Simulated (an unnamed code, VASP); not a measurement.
**Two plane-wave programs on TlCo**

```
Co Tl
1.0
     3.78704    0.00000    0.00000
     1.89352   -5.21142    0.00000
     0.00000    0.00000   -4.31921
Co Tl
2 2
Cartesian
  1.8935 -4.4568 -1.0798
  3.7870 -0.7546 -3.2394
  1.8935 -1.4406 -1.0798
  3.7870 -3.7708 -3.2394
```

Alike in both runs: task single point; functional r2SCAN; k mesh 5 × 5 × 4; occupations methfessel-paxton of order 1, width 0.0412 eV; no spin polarisation.

|  | VASP | unnamed code |
| --- | --- | --- |
| version | VASP 6.6.1 | unnamed code |
| potentials or method | VASP PAW PBE potentials, release 64 (Co, Tl_d) | PAW plane waves |
| plane-wave cutoff (eV) | 520 | 500 |
| valence electrons in the cell | 44 | 60 |

The unnamed code gave:

```
gap on the k mesh at the Fermi level (eV)                     : none
pressure (GPa)                                                : -13.9
traceless stress, the component that is largest in VASP (GPa) : 3.59
rms of the force components (eV/Å)                            : 0.299
```

What did VASP give for the same quantities?

gap on the k mesh at the Fermi level (eV): none; pressure (GPa): -13.8; traceless stress, the component that is largest in VASP (GPa): 3.51; rms of the force components (eV/Å): 0.289.

VASP's potentials were made for PBE, not for r2SCAN. Atom by atom the forces differ by 0.011 eV/Å (rms over components). A gap of «none» marks a metal or a gap that the smearing closes. VASP's potentials hold 44 valence electrons a cell and the unnamed code's 60, so a difference there can come from the potentials and not from the codes.

The k mesh is coarse, so the values compare programs but aren't converged. Spin-orbit coupling is off throughout.

Cost of the runs:

- unnamed code: 11 s of wall time on 1 thread of an Intel Xeon Platinum 8375C (Ice Lake), started by `dft run input.yaml --threads 1 --pin off --max-ram 2560MiB --backend cpu --events-out ev --progress --plain --runs-dir out`.

Each run was timed once on a shared host, so it is rough. A run may also have computed things that aren't shown. The unnamed code was a development build. These times show the scale of the cost.
